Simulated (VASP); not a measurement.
Wanted: the native input for a VASP 6.6.1 run.

```
Task                   : single point
Functional             : LDA
Potentials or basis    : VASP PAW LDA potentials, release 64 (Zn, S)
Cutoff                 : 520 eV
k mesh                 : 16 × 16 × 16
Occupations            : fermi-dirac, width 0.05 eV
Spin                   : no spin polarisation
Dipole correction      : no
Further INCAR settings : ALGO = Normal; EDIFF = 1e-06; NBANDS = 16
```

The structure of ZnS lies in POSCAR:

```
ZnS
1.0
    0.0000000000      2.6484702499      2.6484702499
    2.6484702499      0.0000000000      2.6484702499
    2.6484702499      2.6484702499      0.0000000000
Zn S
1 1
Direct
    0.7500000000      0.7500000000      0.7500000000
    0.0000000000      0.0000000000      0.0000000000
```

These files were run (other wordings do the same):

INCAR

```
SYSTEM = ZnS
PREC = Accurate
ENCUT = 520
EDIFF = 1E-6
ISMEAR = -1
SIGMA = 0.05
LREAL = .FALSE.
LASPH = .TRUE.
NELM = 100
ALGO = Normal
ISIF = 2
LWAVE = .FALSE.
LCHARG = .FALSE.
GGA = CA
NBANDS = 16
```

KPOINTS

```
regular mesh
0
G
  16 16 16
  0 0 0
```

Potentials or basis: VASP PAW LDA potentials, release 64 (Zn, S).

Command:

```bash
$ cat potpaw_LDA.64/Zn/POTCAR potpaw_LDA.64/S/POTCAR > POTCAR
$ mpirun -np 1 vasp_std > vasp.out
```

Results of the run:

| Quantity | Value |
| --- | --- |
| Pressure | 0.2 GPa |
| Band gap on the k mesh | 2.16 eV |

Run time: 35 s on 1 thread of Intel(R) Xeon(R) 6975P-C (Granite Rapids), on a shared host, peak memory 0.2 GiB.
